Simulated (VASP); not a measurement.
# Mg4H: single point with PBEsol

Mg4H, a slab with vacuum:

```xyz
5
Lattice="3.1882 0.0000 0.0000 0.0000 5.1085 0.0000 0.0000 0.0000 19.1358" Properties=species:S:1:pos:R:3 pbc="T T T"
Mg    0.0000    3.8313    4.0000
Mg    1.5941    1.2771    4.9204
Mg    1.5941    3.8313    6.8432
Mg    0.0000    1.2771    7.6358
H     0.7970    2.5542    8.5126
```

* Program: VASP 6.6.1
* Task: single point
* Functional: PBEsol
* Potentials or basis: VASP PAW PBE potentials, release 64 (Mg, H)
* Cutoff: 520 eV
* k mesh: 8 × 5 × 1
* Occupations: gaussian, width 0.1 eV
* Spin: no spin polarisation
* Dipole correction: yes
* Further INCAR settings: ALGO = Normal; EDIFF = 1e-06; NBANDS = 12

```json
{
 "Largest force": "0.824 eV/Å",
 "Band gap on the k mesh": "zero (an odd number of electrons rules out a gap without spin polarisation)"
}
```

Forces in eV/Å, atoms in the order of the input:
```
Mg   0.011 -0.123  0.183
Mg   0.070  0.112 -0.136
Mg  -0.200 -0.196  0.253
Mg  -0.382 -0.448 -0.301
H    0.501  0.655  0.001
```

Levels at points of the mesh, in eV from the Fermi level:
```
           k point  band 2  band 3  band 4  band 5  band 6  band 7  band 8  band 9
(0.00, 0.00, 0.00)   -4.77   -2.29   -0.85   -0.11    0.42    1.45    2.12    3.31
(0.50, 0.00, 0.00)   -2.47   -1.81   -0.40    0.79    2.43    2.46    2.70    3.20
```

It took 52 s on 1 thread of Intel Xeon 8481C, on a shared host, peak memory 0.37 GiB.

Caveat: the PAW data sets were made with another functional, which shifts forces and pressure a little.
